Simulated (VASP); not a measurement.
Wanted: the native input for a VASP 6.6.1 run.

| Property | Result |
| --- | --- |
| Task | single point |
| Functional | PBEsol |
| Dispersion | D3(BJ) |
| Potentials or basis | VASP PAW PBE potentials, release 64 (Se, Mo_sv, S) |
| Cutoff | 400 eV |
| k mesh | 12 × 12 × 1 |
| Occupations | gaussian, width 0.04 eV |
| Spin | no spin polarisation |
| Dipole correction | yes |
| Further INCAR settings | ALGO = Normal; EDIFF = 1e-06; NBANDS = 20; NELMDL = -8 |

The structure of MoSeS lies in POSCAR:

```
MoSeS
1.0
    3.2248399540      0.0000000000      0.0000000000
   -1.6124199770      2.7927933233      0.0000000000
    0.0000000000      0.0000000000     24.5200000000
Se Mo S
1 1 1
Direct
    0.0000000000      0.0000000000      0.5533455334
    0.3333333333      0.6666666667      0.6216935575
    0.0000000000      0.0000000000      0.6834879563
```

One way to write it, as run:

INCAR

```
SYSTEM = MoSeS
PREC     = Accurate       ! precision mode
ENCUT    = 400            ! plane-wave cutoff, eV
EDIFF    = 1E-6           ! SCF threshold, eV
ISMEAR   = 0              ! smearing method
SIGMA    = 0.04           ! smearing width, eV
LREAL    = .False.        ! projectors in reciprocal space
LASPH    = .True.         ! aspherical terms in the spheres
NELM     = 120            ! most SCF steps
ALGO     = Normal         ! electronic algorithm
ISIF     = 2              ! what is computed and relaxed
LWAVE    = .False.        ! write WAVECAR
LCHARG   = .False.        ! write CHGCAR
LDIPOL   = .True.       
IDIPOL   = 3            
DIPOL    = 0.5 0.5 0.620
GGA      = PS             ! functional
IVDW     = 12             ! dispersion correction
NBANDS   = 20             ! bands
GGA_COMPAT= .False.      
NELMDL   = -8
```

KPOINTS

```
Automatic mesh
0
Gamma
  12 12 1
  0 0 0
```

Potentials or basis: VASP PAW PBE potentials, release 64 (Se, Mo_sv, S).

Run with:

```console
$ cat potpaw_PBE.64/Se/POTCAR potpaw_PBE.64/Mo_sv/POTCAR potpaw_PBE.64/S/POTCAR > POTCAR
$ mpirun -np 1 vasp_std > vasp.out
```

It gave:

```json
{
 "Largest force": "0.209 eV/Å",
 "Band gap on the k mesh": "1.59 eV (least direct gap 1.62 eV)",
 "Dispersion energy per atom": "-0.263 eV"
}
```

Caveat: the PAW data sets were made with another functional, which shifts forces and pressure a little.

It took 67 s on 1 thread of Intel Xeon 8481C, with other jobs on the host, peak memory 0.3 GiB.
